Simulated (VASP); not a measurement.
Set up this calculation in VASP 6.6.1, as the native input.

```
Task                   : single point
Functional             : LDA
Potentials or basis    : VASP PAW LDA potentials, release 64 (Y_sv, In_d)
Cutoff                 : 500 eV
k mesh                 : 5 × 5 × 5
Occupations            : fermi-dirac, width 0.05 eV
Spin                   : no spin polarisation
Dipole correction      : no
Further INCAR settings : ALGO = Normal; EDIFF = 1e-06; NBANDS = 19
```

The structure of YIn lies in POSCAR:

```
YIn
1.0
    3.6729383585      0.0000000000      0.0000000000
    0.0000000000      3.6729383585      0.0000000000
    0.0000000000      0.0000000000      3.6729383585
Y In
1 1
Direct
    0.5000000000      0.5000000000      0.5000000000
    0.0000000000      0.0000000000      0.0000000000
```

These files were run (other wordings do the same):

INCAR

```
PREC = Accurate
ENCUT = 500
EDIFF = 1E-6
ISMEAR = -1
SIGMA = 0.05
LREAL = False
LASPH = True
NELM = 120
ALGO = Normal
ISIF = 2
LWAVE = False
LCHARG = True
GGA = CA
LELF = True
LVHAR = True
NBANDS = 19
GGA_COMPAT = False
```

KPOINTS

```
Automatic mesh
0
Gamma
  5 5 5
```

Potentials or basis: VASP PAW LDA potentials, release 64 (Y_sv, In_d).

Command:

```console
$ cat potpaw_LDA.64/Y_sv/POTCAR potpaw_LDA.64/In_d/POTCAR > POTCAR
$ mpirun -np 1 vasp_std > vasp.out
```

Results of the run:

- Pressure: 0.1 GPa
- Band gap on the k mesh: zero (bands 12 and 13 overlap by 0.31 eV)

Caveat: spin-orbit coupling is left out, which moves the levels of the heavy elements.

Run time: 10 s on 1 thread of Intel Xeon 8481C (shared host), peak memory 0.15 GiB.
